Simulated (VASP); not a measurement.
Here is a VASP 6.6.1 calculation.

INCAR

```
SYSTEM = TmAuN2
PREC = Accurate ; ENCUT = 520
EDIFF = 1E-6 ; ISMEAR = 0
SIGMA = 0.1 ; LREAL = .FALSE.
LASPH = .TRUE. ; NELM = 100
ALGO = Normal ; ISIF = 2
LWAVE = .FALSE. ; LCHARG = .TRUE.
GGA = PE ; LELF = .TRUE.
LVHAR = .TRUE. ; NBANDS = 30
```

Contents of KPOINTS:

```
Automatic mesh
0
G
  6 6 4
  0 0 0
```

File POSCAR:

```
TmAuN2
1.0
    4.0190420400      0.0000000000      0.0000000000
   -2.0095210200      3.4805925100      0.0000000000
    0.0000000000      0.0000000000      4.5078186800
Tm Au N
1 1 2
Direct
    0.6666666700      0.3333333300      0.5000000000
    0.3333333300      0.6666666700      0.5000000000
    0.3333333300      0.6666666700      0.0000000000
    0.6666666700      0.3333333300      0.0000000000
```

Potentials or basis: VASP PAW PBE potentials, release 64 (Tm, Au, N).

Launch:

```console
$ cat potpaw_PBE.64/Tm/POTCAR potpaw_PBE.64/Au/POTCAR potpaw_PBE.64/N/POTCAR > POTCAR
$ mpirun -np 1 vasp_std > vasp.out
```

(1) What does it give for the band gap on the k mesh?

(2) What does it give for the pressure?

## Answers

(1) zero (bands 22 and 23 overlap by 0.04 eV).

(2) 31.2 GPa.

Caveat: the cell stands under pressure; spin-orbit coupling is left out, which moves the levels of the heavy elements; the run has no spin polarisation; semilocal functionals describe open f shells poorly, which spoils levels, moments and volumes.

The PBE single point behind this (4 atoms in its input) needed 3.3 min on one MPI rank of Intel Xeon Platinum 8259CL (Skylake/Cascade Lake). The host was shared with other jobs, which can slow a run.
